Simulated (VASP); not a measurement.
Here is a VASP 6.6.1 calculation.

INCAR

```
SYSTEM = InAs
PREC     = Accurate       ! precision mode
ENCUT    = 520            ! plane-wave cutoff, eV
EDIFF    = 1E-6           ! SCF threshold, eV
ISMEAR   = 0              ! smearing method
SIGMA    = 0.1            ! smearing width, eV
LREAL    = .False.        ! projectors in reciprocal space
LASPH    = .True.         ! aspherical terms in the spheres
NELM     = 100            ! most SCF steps
ALGO     = Normal         ! electronic algorithm
ISIF     = 2              ! what is computed and relaxed
LWAVE    = .False.        ! write WAVECAR
LCHARG   = .False.        ! write CHGCAR
NBANDS   = 26             ! bands
```

KPOINTS

```
Automatic mesh
0
Gamma
  10 8 10
  0 0 0
```

File POSCAR:

```
InAs
1.0
    4.2897906284      0.0000000000      0.0000000000
    0.0000000000      6.0666800864      0.0000000000
    0.0000000000      0.0000000000      4.2268163941
In As
2 2
Direct
    0.0000000000      0.0000000000      0.0000000000
    0.5000000000      0.5000000000      0.5000000000
    0.0000000000      0.2500000000      0.5000000000
    0.5000000000      0.7500000000      0.0000000000
```

Potentials or basis: VASP PAW LDA potentials, release 64 (In_d, As).

Command:

```sh
$ cat potpaw_LDA.64/In_d/POTCAR potpaw_LDA.64/As/POTCAR > POTCAR
$ mpirun -np 1 vasp_std > vasp.out
```

(1) Estimate the pressure.

(2) Estimate the largest force.

Results:

(1) -0.2 GPa.

(2) 0.117 eV/Å.

Time and hardware: the LDA single point behind this (4 atoms in its input) took 2.9 min of wall time on one MPI rank of Intel Xeon 6975P-C (Granite Rapids). The host was shared, so the time is rough.
